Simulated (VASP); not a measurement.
**B: single point with PBE**

Crystal: B.

```
CELL_PARAMETERS angstrom
1.87152 0.00000 0.00000
0.00000 1.87152 0.00000
0.00000 0.00000 1.91379
ATOMIC_POSITIONS crystal
B 0.00000 0.00000 0.00000
```

This isn't the form of B at room conditions, which is rhombohedral.

This cell differs from its parent crystal: z stretched by +1.5 % at fixed volume.

```json
{"Program": "VASP 6.6.1", "Task": "single point", "Functional": "PBE", "Potentials or basis": "VASP PAW PBE potentials, release 64 (B)", "Cutoff": "500 eV", "k mesh": "18 × 18 × 18", "Occupations": "fermi-dirac, width 0.05 eV", "Spin": "no spin polarisation", "Dipole correction": "no", "Further INCAR settings": "ALGO = Normal; EDIFF = 1e-06; NBANDS = 8"}
```

| Item | Value |
| --- | --- |
| Pressure | 0.2 GPa |
| Band gap on the k mesh | zero (an odd number of electrons rules out a gap without spin polarisation) |

Stress tensor (GPa, compression positive):
```
 1.78  0.00  0.00
 0.00  1.78  0.00
 0.00  0.00 -2.85
```

Levels at points of the mesh, in eV from the Fermi level:
```csv
k point,band 1,band 2,band 3,band 4,band 5,band 6,band 7
"(0.00, 0.00, 0.00)",-15.80,12.71,14.02,14.02,23.46,24.51,33.16
"(0.50, 0.00, 0.00)",-8.22,-6.02,16.80,17.97,29.68,31.22,35.30
"(0.50, 0.50, 0.00)",-1.81,-1.81,4.74,8.33,20.13,39.60,39.60
"(0.00, 0.00, 0.50)",-8.31,-6.66,17.60,17.60,30.31,31.40,36.89
"(0.50, 0.00, 0.50)",-2.30,-1.80,4.04,8.06,20.85,40.54,40.71
"(0.50, 0.50, 0.50)",3.21,3.21,3.77,16.36,16.67,16.67,17.79
```

Run time: 12 s on 1 thread of Intel Xeon 8259CL, with other jobs on the host, peak memory 0.12 GiB.
